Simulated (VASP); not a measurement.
# Si3Ge (I-42d) in VASP: notebook

Runs on Si3Ge. Level: PBE. Tasks: single point.

All numbers are computed with VASP 6.6.1; they aren't measurements. Logs are shortened: lines on timing, memory, paths and dates and some standing lists are left out, and cuts for length are marked.

### 1 The cell of the first run

The structure is tetragonal, space group I-42d (No. 122). Conventional cell: a = 5.533 Å, b = 5.533 Å, c = 11.065 Å, α = 90.00°, β = 90.00°, γ = 90.00°. Within 3.1 Å of Si (site symmetry -4) lie 4 Si at 2.37 Å. Within 3.1 Å of Si (site symmetry 2) lie 2 Si at 2.37 Å and 2 Ge at 2.42 Å. Within 3.2 Å of Ge (site symmetry -4) lie 4 Si at 2.42 Å.

### 2 Single point, PBE

The input, INCAR:

```
SYSTEM = Si3Ge
PREC     = Accurate       ! precision mode
ENCUT    = 520            ! plane-wave cutoff, eV
EDIFF    = 1E-6           ! SCF threshold, eV
ISMEAR   = 0              ! smearing method
SIGMA    = 0.01           ! smearing width, eV
LREAL    = .FALSE.        ! projectors in reciprocal space
LASPH    = .TRUE.         ! aspherical terms in the spheres
NELM     = 60             ! most SCF steps
ALGO     = Normal         ! electronic algorithm
ISIF     = 2              ! what is computed and relaxed
LWAVE    = .FALSE.        ! write WAVECAR
LCHARG   = .FALSE.        ! write CHGCAR
GGA      = PE             ! functional
NBANDS   = 36             ! bands
```

The input, KPOINTS:

```
Automatic mesh
0
G
  10 10 10
  0 0 0
```

The input, POSCAR:

```
Si3Ge
1.0
   -2.7665422365      2.7665422365      5.5325700969
    2.7665422365     -2.7665422365      5.5325700969
    2.7665422365      2.7665422365     -5.5325700969
Si Ge
6 2
Direct
    0.5000000000      0.5000000000      0.0000000000
    0.6168081445      0.6250000000      0.4918081445
    0.1331918555      0.1250000000      0.5081918555
    0.2500000000      0.7500000000      0.5000000000
    0.8750000000      0.3831918555      0.0081918555
    0.3750000000      0.8668081445      0.9918081445
    0.0000000000      0.0000000000      0.0000000000
    0.7500000000      0.2500000000      0.5000000000
```

Potentials or basis: VASP PAW PBE potentials, release 64 (Si, Ge_d).

Command:

```
$ cat potpaw_PBE.64/Si/POTCAR potpaw_PBE.64/Ge_d/POTCAR > POTCAR
$ mpirun -np 1 vasp_std > vasp.out
```

OUTCAR:

```text
SYSTEM = Si3Ge
   PREC = Accurate
   ENCUT = 520
   EDIFF = 1E-6
   ISMEAR = 0
   LREAL = .FALSE.
   LASPH = .TRUE.
   NELM = 60
   ISIF = 2
   GGA = PE

 ion  position               nearest neighbor table
   1  0.500  0.500  0.000-   3 2.37   2 2.37   5 2.37   6 2.37
   2  0.617  0.625  0.492-   1 2.37   4 2.37   7 2.42   8 2.42
   3  0.133  0.125  0.508-   1 2.37   4 2.37   7 2.42   8 2.42
   4  0.250  0.750  0.500-   5 2.37   3 2.37   2 2.37   6 2.37
   5  0.875  0.383  0.008-   4 2.37   1 2.37   8 2.42   7 2.42
   6  0.375  0.867  0.992-   1 2.37   4 2.37   8 2.42   7 2.42
   7  0.000  0.000  0.000-   3 2.42   5 2.42   6 2.42   2 2.42
   8  0.750  0.250  0.500-   5 2.42   2 2.42   3 2.42   6 2.42

  LATTYP: Found a body centered tetragonal cell.
 ALAT       =     5.5330844730
 C/A-ratio  =     1.9998140726

  Lattice vectors:

 A1 = (  -2.7665422365,   2.7665422365,   5.5325700969)
 A2 = (   2.7665422365,  -2.7665422365,   5.5325700969)
 A3 = (   2.7665422365,   2.7665422365,  -5.5325700969)

Analysis of symmetry for initial positions (statically):
=====================================================================
 Subroutine PRICEL returns:
 Original cell was already a primitive cell.

 Routine SETGRP: Setting up the symmetry group for a
 body centered tetragonal supercell.

 Subroutine GETGRP returns: Found  8 space group operations
 (whereof  4 operations were pure point group operations)
 out of a pool of 16 trial point group operations.

The static configuration has the point symmetry S_4 .
 The point group associated with its full space group is D_2d.

Analysis of symmetry for dynamics (positions and initial velocities):
=====================================================================
 Subroutine PRICEL returns:
 Original cell was already a primitive cell.

 Routine SETGRP: Setting up the symmetry group for a
 body centered tetragonal supercell.

 Subroutine GETGRP returns: Found  8 space group operations
 (whereof  4 operations were pure point group operations)
 out of a pool of 16 trial point group operations.

The dynamic configuration has the point symmetry S_4 .
 The point group associated with its full space group is D_2d.

 Subroutine INISYM returns: Found  8 space group operations
 (whereof  4 operations are pure point group operations),
 and found     1 'primitive' translations

----------------------------------------------------------------------------------------

                                     Primitive cell

  volume of cell :     169.3798

  direct lattice vectors                    reciprocal lattice vectors
    -2.766542236  2.766542236  5.532570097     0.000000000  0.180731020  0.090373911
     2.766542236 -2.766542236  5.532570097     0.180731020  0.000000000  0.090373911
     2.766542236  2.766542236 -5.532570097     0.180731020  0.180731020  0.000000000

  length of vectors
     6.776196851  6.776196851  6.776196851     0.202067180  0.202067180  0.255592259

  position of ions in fractional coordinates (direct lattice)
     0.500000000  0.500000000  0.000000000
     0.616808144  0.625000000  0.491808144
     0.133191856  0.125000000  0.508191856
     0.250000000  0.750000000  0.500000000
     0.875000000  0.383191856  0.008191856
     0.375000000  0.866808144  0.991808144
     0.000000000  0.000000000  0.000000000
     0.750000000  0.250000000  0.500000000

  ion indices of the primitive-cell ions
   primitive index   ion index
                 1           1
                 2           2
                 3           3
                 4           4
                 5           5
                 6           6
                 7           7
                 8           8

----------------------------------------------------------------------------------------

 KPOINTS: Automatic mesh

Automatic generation of k-mesh.
 Grid dimensions read from file:
 generate k-points for:   10   10   10

 Generating k-lattice:

  Cartesian coordinates                     Fractional coordinates (reciprocal lattice)
     0.000000000  0.018073102  0.009037391     0.100000000  0.000000000  0.000000000
     0.018073102  0.000000000  0.009037391     0.000000000  0.100000000  0.000000000
     0.018073102  0.018073102  0.000000000     0.000000000  0.000000000  0.100000000

  Length of vectors
     0.020206718  0.020206718  0.025559226

  Shift w.r.t. Gamma in fractional coordinates (k-lattice)
     0.000000000  0.000000000  0.000000000

 Subroutine IBZKPT returns following result:
 ===========================================

 Found    102 irreducible k-points:

 Following reciprocal coordinates:
            Coordinates               Weight
  0.000000  0.000000  0.000000      1.000000
  0.100000  0.000000 -0.000000      8.000000
  0.200000  0.000000 -0.000000      8.000000
  0.300000  0.000000  0.000000      8.000000
  0.400000  0.000000 -0.000000      8.000000
  0.500000  0.000000  0.000000      4.000000
[... 16 lines left out ...]
  0.300000  0.300000  0.000000      8.000000
  0.400000  0.300000  0.000000     16.000000
 [... further k-points ...]
   k-points           NKPTS =    102   k-points in BZ     NKDIM =    102   number of bands    NBANDS=     36
   number of dos      NEDOS =    301   number of ions     NIONS =      8
   total plane-waves  NPLWV = 125000
   dimension x,y,z NGX =    50 NGY =   50 NGZ =   50
   dimension x,y,z NGXF=   100 NGYF=  100 NGZF=  100
   ions per type =               6   2
   NGX,Y,Z   is equivalent  to a cutoff of  12.27, 12.27, 12.27 a.u.
   NGXF,Y,Z  is equivalent  to a cutoff of  24.53, 24.53, 24.53 a.u.
 SYSTEM =  Si3Ge
   PREC   = accura    normal or accurate (medium, high low for compatibility)
   ISTART =      0    job   : 0-new  1-cont  2-samecut
   ICHARG =      2    charge: 1-file 2-atom 10-const
   ISPIN  =      1    spin polarized calculation?
   LNONCOLLINEAR =      F non collinear calculations
   LSORBIT =      F    spin-orbit coupling
   LASPH  =      T    aspherical Exc in radial PAW
   ENCUT  =  520.0 eV  38.22 Ry    6.18 a.u.  12.60 12.60 12.60*2*pi/ulx,y,z
   NELM   =     60;   NELMIN=  2; NELMDL= -5     # of ELM steps
   EDIFF  = 0.1E-05   stopping-criterion for ELM
   LREAL  =      F    real-space projection
   EDIFFG = 0.1E-04   stopping-criterion for IOM
   NSW    =      0    number of steps for IOM
   IBRION =     -1    ionic relax: 0-MD 1-quasi-New 2-CG
   NFREE  =      0    steps in history (QN), initial steepest desc. (CG)
   ISIF   =      2    stress and relaxation
   ISYM   =      2    0-nonsym 1-usesym 2-fastsym
   POTIM  = 0.5000    time-step for ionic-motion
   TEBEG  =    0.0;   TEEND  =   0.0 temperature during run
   PSTRESS=    0.0 pullay stress
   NELECT =      52.0000    total number of electrons
   NUPDOWN=      -1.0000    fix difference up-down
   EMIN   =  10.00;   EMAX   =-10.00  energy-range for DOS
   EFERMI =   0.00;   METHOD = LEGACY
   ISMEAR =     0;   SIGMA  =   0.01  broadening in eV -4-tet -1-fermi 0-gaus
   EFERMI_NEDOS =   21; number of points for ismear=-14 and -15
   IALGO  =     38    algorithm
   IMIX   =      4    mixing-type and parameters
     AMIX     =   0.40;   BMIX     =  1.00
     AMIX_MAG =   1.60;   BMIX_MAG =  1.00
  volume/ion in A,a.u.               =      21.17       142.88
  Fermi-wavevector in a.u.,A,eV,Ry     =   1.104389  2.086993 16.594689  1.219675
  Thomas-Fermi vector in A             =   2.240861
   LORBIT       =      0    0 simple, 1 ext, 2 COOP (PROOUT), +10 PAW based schemes
   GGA     = PE    functional components
   LHFCALC =     F    Hartree Fock is set to
   AEXX    =    0.0000 exact exchange contribution
   IVDW    =     0    specifies the selected vdW correction
   LEPSILON=     F    determine dielectric tensor
   LRPA    =     F    only Hartree local field effects (RPA)
 non-spin polarized calculation
 Gauss-broadening in eV      SIGMA  =   0.01
  energy-cutoff  :      520.00
  volume of cell :      169.38
 maximum number of plane-waves:      4591
   NGX = 25   NGY = 25   NGZ = 25

 number of electron      52.0000005 magnetization

 Free energy of the ion-electron system (eV)
  ---------------------------------------------------
  ext. energy  EPLUGINS =         0.00000000
  ---------------------------------------------------
  free energy    TOTEN  =       -41.48675506 eV

  energy without entropy =      -41.48675506  energy(sigma->0) =      -41.48675506

 E-fermi :   5.4125     XC(G=0):  -9.4567

 val. band max:        5.3518594366   @ k =   0.0000   0.0000   0.0000
 cond. band min:       5.9437529372   @ k =  -0.2000  -0.2000   0.2000
 fundamental gap:      0.5918935006
 Fermi energy:         5.4124907818

 k-point     1 :       0.0000    0.0000    0.0000
  band No.  band energies     occupation
      1     -18.8665      2.00000
      2     -18.8665      2.00000
      3     -18.8652      2.00000
      4     -18.8617      2.00000
      5     -18.8598      2.00000
      6     -18.8598      2.00000
[... 28 lines left out ...]
     35       9.7946      0.00000
     36       9.7993      0.00000

 k-point     2 :       0.1000    0.0000   -0.0000
  band No.  band energies     occupation
      1     -18.8666      2.00000
      2     -18.8664      2.00000
      3     -18.8651      2.00000
      4     -18.8618      2.00000
      5     -18.8600      2.00000
      6     -18.8597      2.00000
[... 28 lines left out ...]
     35       9.4652      0.00000
     36       9.8207      0.00000

 k-point     3 :       0.2000    0.0000   -0.0000
  band No.  band energies     occupation
      1     -18.8669      2.00000
      2     -18.8661      2.00000
      3     -18.8650      2.00000
      4     -18.8620      2.00000
      5     -18.8605      2.00000
      6     -18.8595      2.00000
[... 28 lines left out ...]
     35       9.2854      0.00000
     36       9.6637      0.00000
[... 742 lines left out ...]
 k-point    23 :       0.3000    0.3000    0.0000
  band No.  band energies     occupation
      1     -18.8664      2.00000
      2     -18.8659      2.00000
      3     -18.8645      2.00000
      4     -18.8625      2.00000
      5     -18.8607      2.00000
      6     -18.8604      2.00000
[... 28 lines left out ...]
     35      10.0606      0.00000
     36      10.0904      0.00000

 k-point    24 :       0.4000    0.3000    0.0000
  band No.  band energies     occupation
      1     -18.8663      2.00000
      2     -18.8655      2.00000
      3     -18.8643      2.00000
      4     -18.8626      2.00000
      5     -18.8613      2.00000
      6     -18.8604      2.00000
[... 28 lines left out ...]
     35       9.3648      0.00000
     36       9.9224      0.00000

 [... further k-points ...]

------------------------ aborting loop because EDIFF is reached ----------------------------------------

  FORCE on cell =-STRESS in cart. coord.  units (eV):
  Direction    XX          YY          ZZ          XY          YZ          ZX
  --------------------------------------------------------------------------------------
  -------------------------------------------------------------------------------------
  Total       -0.0887014     -0.0887014     -0.0891985      0.0000000      0.0000000      0.0000000
  in kB       -0.8390335     -0.8390335     -0.8437358      0.0000000      0.0000000      0.0000000
  external PRESSURE =      -0.8406009 kB  Pullay stress =       0.0000000 kB

 VOLUME and BASIS-vectors are now :
 -----------------------------------------------------------------------------
  energy-cutoff  :      520.00
  volume of cell :      169.38
      direct lattice vectors                 reciprocal lattice vectors
    -2.766542236  2.766542236  5.532570097     0.000000000  0.180731020  0.090373911
     2.766542236 -2.766542236  5.532570097     0.180731020  0.000000000  0.090373911
     2.766542236  2.766542236 -5.532570097     0.180731020  0.180731020  0.000000000

 POSITION                                       TOTAL-FORCE (eV/Angst)
 -----------------------------------------------------------------------------------
      0.00000      0.00000      5.53257         0.000000     -0.000000      0.000000
      1.38327      1.33794      4.14943         0.000000      0.000339     -0.000000
      1.38327      1.42860     -1.38314         0.000000     -0.000339      0.000000
      2.76654     -0.00000      2.76629         0.000000     -0.000000      0.000000
     -1.33794      1.38327      6.91571        -0.000339     -0.000000      0.000000
      4.10449      1.38327      1.38314         0.000339     -0.000000     -0.000000
      0.00000      0.00000      0.00000         0.000000     -0.000000     -0.000000
     -0.00000      2.76654      2.76629         0.000000     -0.000000      0.000000
 -----------------------------------------------------------------------------------
    total drift:                               -0.000009     -0.000009     -0.000005

  FREE ENERGIE OF THE ION-ELECTRON SYSTEM (eV)
  ---------------------------------------------------
  free  energy   TOTEN  =       -41.4867550630 eV

  energy  without entropy=      -41.4867550630  energy(sigma->0) =      -41.48675506
```

It took 30 min on 1 thread of Intel Xeon 8259CL, shared host; peak memory 0.64 GiB.

Results:

| Property | Result |
| --- | --- |
| Free energy | -41.4868 eV |
| Pressure | -0.1 GPa |
| Band gap on the k mesh | 0.59 eV (least direct gap 0.67 eV) |

A k mesh can miss the band edges.

(Part 1 of 2 ends here.)
